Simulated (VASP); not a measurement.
# CdO (Fm-3m) in VASP: notebook

The runs below take CdO through single point, relaxation of cell and atoms, with LDA.

Program: VASP 6.6.1. These are calculated values, not measurements. Logs are shortened: lines on timing, memory, paths and dates and some standing lists are left out, and cuts for length are marked.

## 1. The cell of the first run

The structure is cubic, space group Fm-3m (No. 225). Conventional cell: a = 4.260 Å, b = 4.260 Å, c = 4.260 Å, α = 90.00°, β = 90.00°, γ = 90.00°. Cd (site symmetry m-3m) has 6 O at 2.13 Å within 2.8 Å. O (site symmetry m-3m) has 6 Cd at 2.13 Å within 2.8 Å.

## 2. Single point, LDA

The input, INCAR:

```
SYSTEM = CdO
PREC = Accurate ; ENCUT = 700
EDIFF = 1E-6 ; ISMEAR = 0
SIGMA = 0.1 ; LREAL = .FALSE.
LASPH = .TRUE. ; NELM = 120
ALGO = Normal ; ISIF = 2
LWAVE = .FALSE. ; LCHARG = .FALSE.
NBANDS = 20 ; GGA_COMPAT = .FALSE.
```

The input, KPOINTS:

```
regular mesh
0
G
  16 16 16
  0 0 0
```

The input, POSCAR:

```
CdO
1.0
    0.0000000000      2.1299120087      2.1299120087
    2.1299120087      0.0000000000      2.1299120087
    2.1299120087      2.1299120087      0.0000000000
Cd O
1 1
Direct
    0.0000000000      0.0000000000      0.0000000000
    0.5000000000      0.5000000000      0.5000000000
```

Potentials or basis: VASP PAW LDA potentials, release 64 (Cd_sv_GW, O).

On the command line:

```
$ cat potpaw_LDA.64/Cd_sv_GW/POTCAR potpaw_LDA.64/O/POTCAR > POTCAR
$ mpirun -np 1 vasp_std > vasp.out
```

OUTCAR:

```text
SYSTEM = CdO
   PREC = Accurate
   ENCUT = 700
   EDIFF = 1E-6
   ISMEAR = 0
   LREAL = .FALSE.
   LASPH = .TRUE.
   NELM = 120
   ISIF = 2

 ion  position               nearest neighbor table
   1  0.000  0.000  0.000-   2 2.13   2 2.13   2 2.13   2 2.13   2 2.13   2 2.13
   2  0.500  0.500  0.500-   1 2.13   1 2.13   1 2.13   1 2.13   1 2.13   1 2.13

  LATTYP: Found a face centered cubic cell.
 ALAT       =     4.2598240174

  Lattice vectors:

 A1 = (   0.0000000000,   2.1299120087,   2.1299120087)
 A2 = (   2.1299120087,   0.0000000000,   2.1299120087)
 A3 = (   2.1299120087,   2.1299120087,   0.0000000000)

Analysis of symmetry for initial positions (statically):
=====================================================================
 Subroutine PRICEL returns:
 Original cell was already a primitive cell.

 Routine SETGRP: Setting up the symmetry group for a
 face centered cubic supercell.

 Subroutine GETGRP returns: Found 48 space group operations
 (whereof 48 operations were pure point group operations)
 out of a pool of 48 trial point group operations.

The static configuration has the point symmetry O_h .

Analysis of symmetry for dynamics (positions and initial velocities):
=====================================================================
 Subroutine PRICEL returns:
 Original cell was already a primitive cell.

 Routine SETGRP: Setting up the symmetry group for a
 face centered cubic supercell.

 Subroutine GETGRP returns: Found 48 space group operations
 (whereof 48 operations were pure point group operations)
 out of a pool of 48 trial point group operations.

The dynamic configuration has the point symmetry O_h .

 Subroutine INISYM returns: Found 48 space group operations
 (whereof 48 operations are pure point group operations),
 and found     1 'primitive' translations

----------------------------------------------------------------------------------------

                                     Primitive cell

  volume of cell :      19.3248

  direct lattice vectors                    reciprocal lattice vectors
     0.000000000  2.129912009  2.129912009    -0.234751482  0.234751482  0.234751482
     2.129912009  0.000000000  2.129912009     0.234751482 -0.234751482  0.234751482
     2.129912009  2.129912009  0.000000000     0.234751482  0.234751482 -0.234751482

  length of vectors
     3.012150449  3.012150449  3.012150449     0.406601494  0.406601494  0.406601494

  position of ions in fractional coordinates (direct lattice)
     0.000000000  0.000000000  0.000000000
     0.500000000  0.500000000  0.500000000

  ion indices of the primitive-cell ions
   primitive index   ion index
                 1           1
                 2           2

----------------------------------------------------------------------------------------

 KPOINTS: regular mesh

Automatic generation of k-mesh.
 Grid dimensions read from file:
 generate k-points for:   16   16   16

 Generating k-lattice:

  Cartesian coordinates                     Fractional coordinates (reciprocal lattice)
    -0.014671968  0.014671968  0.014671968     0.062500000  0.000000000  0.000000000
     0.014671968 -0.014671968  0.014671968     0.000000000  0.062500000  0.000000000
     0.014671968  0.014671968 -0.014671968     0.000000000  0.000000000  0.062500000

  Length of vectors
     0.025412593  0.025412593  0.025412593

  Shift w.r.t. Gamma in fractional coordinates (k-lattice)
     0.000000000  0.000000000  0.000000000

 Subroutine IBZKPT returns following result:
 ===========================================

 Found    145 irreducible k-points:

 Following reciprocal coordinates:
            Coordinates               Weight
  0.000000  0.000000  0.000000      1.000000
  0.062500  0.000000  0.000000      8.000000
  0.125000  0.000000  0.000000      8.000000
  0.187500  0.000000  0.000000      8.000000
  0.250000  0.000000  0.000000      8.000000
  0.312500  0.000000  0.000000      8.000000
[... 16 lines left out ...]
 -0.125000  0.062500  0.000000     24.000000
 -0.062500  0.062500  0.000000     12.000000
 [... further k-points ...]
   k-points           NKPTS =    145   k-points in BZ     NKDIM =    145   number of bands    NBANDS=     20
   number of dos      NEDOS =    301   number of ions     NIONS =      2
   total plane-waves  NPLWV =  21952
   dimension x,y,z NGX =    28 NGY =   28 NGZ =   28
   dimension x,y,z NGXF=    56 NGYF=   56 NGZF=   56
   ions per type =               1   1
   NGX,Y,Z   is equivalent  to a cutoff of  15.45, 15.45, 15.45 a.u.
   NGXF,Y,Z  is equivalent  to a cutoff of  30.91, 30.91, 30.91 a.u.
 SYSTEM =  CdO
   PREC   = accura    normal or accurate (medium, high low for compatibility)
   ISTART =      0    job   : 0-new  1-cont  2-samecut
   ICHARG =      2    charge: 1-file 2-atom 10-const
   ISPIN  =      1    spin polarized calculation?
   LNONCOLLINEAR =      F non collinear calculations
   LSORBIT =      F    spin-orbit coupling
   LASPH  =      T    aspherical Exc in radial PAW
   ENCUT  =  700.0 eV  51.45 Ry    7.17 a.u.   6.50  6.50  6.50*2*pi/ulx,y,z
   NELM   =    120;   NELMIN=  2; NELMDL= -5     # of ELM steps
   EDIFF  = 0.1E-05   stopping-criterion for ELM
   LREAL  =      F    real-space projection
   EDIFFG = 0.1E-04   stopping-criterion for IOM
   NSW    =      0    number of steps for IOM
   IBRION =     -1    ionic relax: 0-MD 1-quasi-New 2-CG
   NFREE  =      0    steps in history (QN), initial steepest desc. (CG)
   ISIF   =      2    stress and relaxation
   ISYM   =      2    0-nonsym 1-usesym 2-fastsym
   POTIM  = 0.5000    time-step for ionic-motion
   TEBEG  =    0.0;   TEEND  =   0.0 temperature during run
   PSTRESS=    0.0 pullay stress
   NELECT =      26.0000    total number of electrons
   NUPDOWN=      -1.0000    fix difference up-down
   EMIN   =  10.00;   EMAX   =-10.00  energy-range for DOS
   EFERMI =   0.00;   METHOD = LEGACY
   ISMEAR =     0;   SIGMA  =   0.10  broadening in eV -4-tet -1-fermi 0-gaus
   EFERMI_NEDOS =   21; number of points for ismear=-14 and -15
   IALGO  =     38    algorithm
   IMIX   =      4    mixing-type and parameters
     AMIX     =   0.40;   BMIX     =  1.00
     AMIX_MAG =   1.60;   BMIX_MAG =  1.00
  volume/ion in A,a.u.               =       9.66        65.21
  Fermi-wavevector in a.u.,A,eV,Ry     =   1.807289  3.415281 44.440624  3.266294
  Thomas-Fermi vector in A             =   2.866604
   LORBIT       =      0    0 simple, 1 ext, 2 COOP (PROOUT), +10 PAW based schemes
   GGA     = CA    functional components
   LHFCALC =     F    Hartree Fock is set to
   AEXX    =    0.0000 exact exchange contribution
   IVDW    =     0    specifies the selected vdW correction
   LEPSILON=     F    determine dielectric tensor
   LRPA    =     F    only Hartree local field effects (RPA)
 non-spin polarized calculation
 Gauss-broadening in eV      SIGMA  =   0.10
  energy-cutoff  :      700.00
  volume of cell :       19.32
 maximum number of plane-waves:       869
 NGX is ok and might be reduce to    28

 number of electron      26.0000001 magnetization

 Free energy of the ion-electron system (eV)
  ---------------------------------------------------
  ext. energy  EPLUGINS =         0.00000000
  ---------------------------------------------------
  free energy    TOTEN  =        -8.37354029 eV

  energy without entropy =       -8.37349885  energy(sigma->0) =       -8.37351957

 E-fermi :   9.3380     XC(G=0): -14.2534

 val. band max:        9.1896846217   @ k =   0.5000   0.0000   0.0000
 cond. band min:       9.3722504346   @ k =   0.0000   0.0000   0.0000
 fundamental gap:      0.1825658129
 Fermi energy:         9.3379567572

 k-point     1 :       0.0000    0.0000    0.0000
  band No.  band energies     occupation
      1     -91.2460      2.00000
      2     -52.6719      2.00000
      3     -52.6719      2.00000
      4     -52.6719      2.00000
      5     -10.9035      2.00000
      6       1.3211      2.00000
[... 12 lines left out ...]
     19      31.6222      0.00000
     20      31.6222      0.00000

 k-point     2 :       0.0625    0.0000    0.0000
  band No.  band energies     occupation
      1     -91.2457      2.00000
      2     -52.6746      2.00000
      3     -52.6723      2.00000
      4     -52.6723      2.00000
      5     -10.8510      2.00000
      6       1.2724      2.00000
[... 12 lines left out ...]
     19      31.3060      0.00000
     20      31.3287      0.00000

 k-point     3 :       0.1250    0.0000    0.0000
  band No.  band energies     occupation
      1     -91.2450      2.00000
      2     -52.6824      2.00000
      3     -52.6734      2.00000
      4     -52.6734      2.00000
      5     -10.6980      2.00000
      6       1.1088      2.00000
[... 12 lines left out ...]
     19      30.9463      0.00000
     20      30.9463      0.00000

 k-point     4 :       0.1875    0.0000    0.0000
  band No.  band energies     occupation
      1     -91.2440      2.00000
      2     -52.6942      2.00000
      3     -52.6750      2.00000
      4     -52.6750      2.00000
      5     -10.4591      2.00000
      6       0.7941      2.00000
[... 12 lines left out ...]
     19      30.9724      0.00000
     20      30.9724      0.00000

 k-point     5 :       0.2500    0.0000    0.0000
  band No.  band energies     occupation
      1     -91.2429      2.00000
      2     -52.7079      2.00000
      3     -52.6769      2.00000
      4     -52.6769      2.00000
      5     -10.1591      2.00000
      6       0.3266      2.00000
[... 12 lines left out ...]
     19      31.3164      0.00000
     20      31.3164      0.00000

 k-point     6 :       0.3125    0.0000    0.0000
  band No.  band energies     occupation
      1     -91.2417      2.00000
      2     -52.7217      2.00000
      3     -52.6789      2.00000
      4     -52.6789      2.00000
      5      -9.8351      2.00000
      6      -0.2184      2.00000
[... 12 lines left out ...]
     19      31.8853      0.00000
     20      31.8853      0.00000

 k-point     7 :       0.3750    0.0000    0.0000
  band No.  band energies     occupation
      1     -91.2407      2.00000
      2     -52.7334      2.00000
      3     -52.6805      2.00000
      4     -52.6805      2.00000
      5      -9.5365      2.00000
      6      -0.7235      2.00000
[... 12 lines left out ...]
     19      32.6319      0.00000
     20      32.6319      0.00000
[... 277 lines left out ...]
 k-point    20 :      -0.3125    0.0625    0.0000
  band No.  band energies     occupation
      1     -91.2412      2.00000
      2     -52.7256      2.00000
      3     -52.6824      2.00000
      4     -52.6788      2.00000
      5      -9.7198      2.00000
      6      -0.3997      2.00000
[... 12 lines left out ...]
     19      30.8615      0.00000
     20      33.1531      0.00000

 k-point    21 :      -0.2500    0.0625    0.0000
  band No.  band energies     occupation
      1     -91.2423      2.00000
      2     -52.7127      2.00000
      3     -52.6805      2.00000
      4     -52.6768      2.00000
      5     -10.0293      2.00000
      6       0.1091      2.00000
[... 12 lines left out ...]
     19      30.1162      0.00000
     20      32.7155      0.00000

 k-point    22 :      -0.1875    0.0625    0.0000
  band No.  band energies     occupation
      1     -91.2435      2.00000
      2     -52.6992      2.00000
      3     -52.6784      2.00000
      4     -52.6748      2.00000
      5     -10.3318      2.00000
      6       0.6103      2.00000
[... 12 lines left out ...]
     19      29.5306      0.00000
     20      32.3426      0.00000

 k-point    23 :      -0.1250    0.0625    0.0000
  band No.  band energies     occupation
      1     -91.2445      2.00000
      2     -52.6871      2.00000
      3     -52.6761      2.00000
      4     -52.6733      2.00000
      5     -10.5868      2.00000
      6       1.0127      2.00000
[... 12 lines left out ...]
     19      29.1839      0.00000
     20      32.0902      0.00000

 k-point    24 :      -0.0625    0.0625    0.0000
  band No.  band energies     occupation
      1     -91.2453      2.00000
      2     -52.6785      2.00000
      3     -52.6740      2.00000
      4     -52.6724      2.00000
      5     -10.7658      2.00000
      6       1.2131      2.00000
[... 12 lines left out ...]
     19      29.7974      0.00000
     20      31.8767      0.00000

 [... further k-points ...]

------------------------ aborting loop because EDIFF is reached ----------------------------------------

  FORCE on cell =-STRESS in cart. coord.  units (eV):
  Direction    XX          YY          ZZ          XY          YZ          ZX
  --------------------------------------------------------------------------------------
  -------------------------------------------------------------------------------------
  Total        9.1448297      9.1448297      9.1448297      0.0000000      0.0000000     -0.0000000
  in kB      758.1780780    758.1780780    758.1780780      0.0000000      0.0000000     -0.0000000
  external PRESSURE =     758.1780780 kB  Pullay stress =       0.0000000 kB

 VOLUME and BASIS-vectors are now :
 -----------------------------------------------------------------------------
  energy-cutoff  :      700.00
  volume of cell :       19.32
      direct lattice vectors                 reciprocal lattice vectors
     0.000000000  2.129912009  2.129912009    -0.234751482  0.234751482  0.234751482
     2.129912009  0.000000000  2.129912009     0.234751482 -0.234751482  0.234751482
     2.129912009  2.129912009  0.000000000     0.234751482  0.234751482 -0.234751482

 POSITION                                       TOTAL-FORCE (eV/Angst)
 -----------------------------------------------------------------------------------
      0.00000      0.00000      0.00000        -0.000000      0.000000     -0.000000
      2.12991      2.12991      2.12991         0.000000     -0.000000      0.000000
 -----------------------------------------------------------------------------------
    total drift:                                0.000000      0.000000      0.000000

  FREE ENERGIE OF THE ION-ELECTRON SYSTEM (eV)
  ---------------------------------------------------
  free  energy   TOTEN  =        -8.3735402936 eV

  energy  without entropy=       -8.3734988460  energy(sigma->0) =       -8.37351957
```

Wall time 97 s (1 thread of Intel Xeon Platinum 8259CL at 2.50GHz (Skylake/Cascade Lake), shared host); peak memory 0.23 GiB.

What came out:

```yaml
Free_energy: -8.3735 eV
Pressure: 75.8 GPa
Band_gap_on_the_k_mesh: 0.18 eV (least direct gap 3.19 eV)
```

Levels at points of the mesh, in eV from the valence-band top:
```csv
k point,band 11,band 12,band 13,band 14,band 15,band 16
"(0.00, 0.00, 0.00)",-3.01,-3.01,-3.01,0.18,13.90,18.91
"(0.50, 0.00, 0.00)",-4.62,0.00,0.00,4.08,9.24,12.73
"(0.50, 0.50, 0.00)",-5.46,-4.33,-4.33,4.88,9.38,12.17
```

Caveat: the cell stands under pressure; semilocal functionals underestimate gaps, and a narrow one can read as zero.

## 3. Relaxation of cell and atoms, LDA, target pressure 150 GPa, at which the enthalpy is minimised

This run uses another cell than the first one, of 8.53 Å³/atom.

The input, INCAR:

```
ALGO = Normal ; EDIFF = 1E-7
EDIFFG = -0.004 ; ENCUT = 700
GGA_COMPAT = F ; IBRION = 2
ISIF = 3 ; ISMEAR = 0
LASPH = T ; LCHARG = F
LREAL = F ; LWAVE = F
NELM = 120 ; NELMIN = 4
NSW = 70 ; PREC = Accurate
PSTRESS = 1500.0 ; SIGMA = 0.01
```

The input, KPOINTS:

```
k-points
0
Gamma
  14 14 14
```

The input, POSCAR:

```
CdO
1.0
    0.0000000000      2.0435965493      2.0435965493
    2.0435965493      0.0000000000      2.0435965493
    2.0435965493      2.0435965493      0.0000000000
Cd O
1 1
Direct
    0.0000000000      0.0000000000      0.0000000000
    0.5000000000      0.5000000000      0.5000000000
```

Potentials or basis: VASP PAW LDA potentials, release 64 (Cd_sv_GW, O).

On the command line:

```
$ cat potpaw_LDA.64/Cd_sv_GW/POTCAR potpaw_LDA.64/O/POTCAR > POTCAR
$ mpirun -np 1 vasp_std > vasp.out
```

Wall time 2.1 min (1 thread of AMD EPYC 7R13 (Zen 3), shared host); peak memory 0.16 GiB.

The run converged. Its results:

| Quantity | Value |
| --- | --- |
| Free energy | -6.8469 eV |
| Relaxed volume | 8.55 Å³/atom |
| Relaxed cell | a = 2.892 Å, b = 2.892 Å, c = 2.892 Å, α = 60.00°, β = 60.00°, γ = 60.00° |
| Space group after relaxing (to 0.1 Å) | Fm-3m (No. 225) |
| Energy change on relaxing (the run minimises the enthalpy) | -13.8 meV/atom |
| Ionic steps | 3 |
| Pressure after relaxing | 150.0 GPa |
| Band gap on the k mesh | 0.53 eV (least direct gap 3.79 eV) |

Step by step:
| step | energy change (eV) | largest force (eV/Å) | pressure (GPa) | volume (Å³) |
| --- | --- | --- | --- | --- |
| 1 | 0.0000 | 0.0000 | 151.28 | 17.07 |
| 2 | -0.1552 | 0.0000 | 143.98 | 17.24 |
| 3 | -0.0275 | 0.0000 | 149.98 | 17.10 |

Final structure:
```yaml
crystal:
  lattice:
    - [0.00000, 2.04476, 2.04476]
    - [2.04476, 0.00000, 2.04476]
    - [2.04476, 2.04476, 0.00000]
  atoms:
    - { symbol: Cd, position: [0.00000, 0.00000, 0.00000] }
    - { symbol: O, position: [0.50000, 0.50000, 0.50000] }
```

Levels at points of the mesh, in eV from the valence-band top:
```csv
k point,band 11,band 12,band 13,band 14,band 15,band 16
"(0.00, 0.00, 0.00)",-3.95,-3.95,-3.95,0.53,13.36,19.78
"(0.50, 0.00, 0.00)",-5.05,0.00,0.00,3.79,10.13,13.00
"(0.50, 0.50, 0.00)",-5.46,-5.42,-5.42,5.39,9.71,12.63
```

Caveat: the cell is relaxed towards a set pressure, so the run minimises the enthalpy, not the energy; semilocal functionals underestimate gaps, and a narrow one can read as zero. A k mesh can miss the band edges.
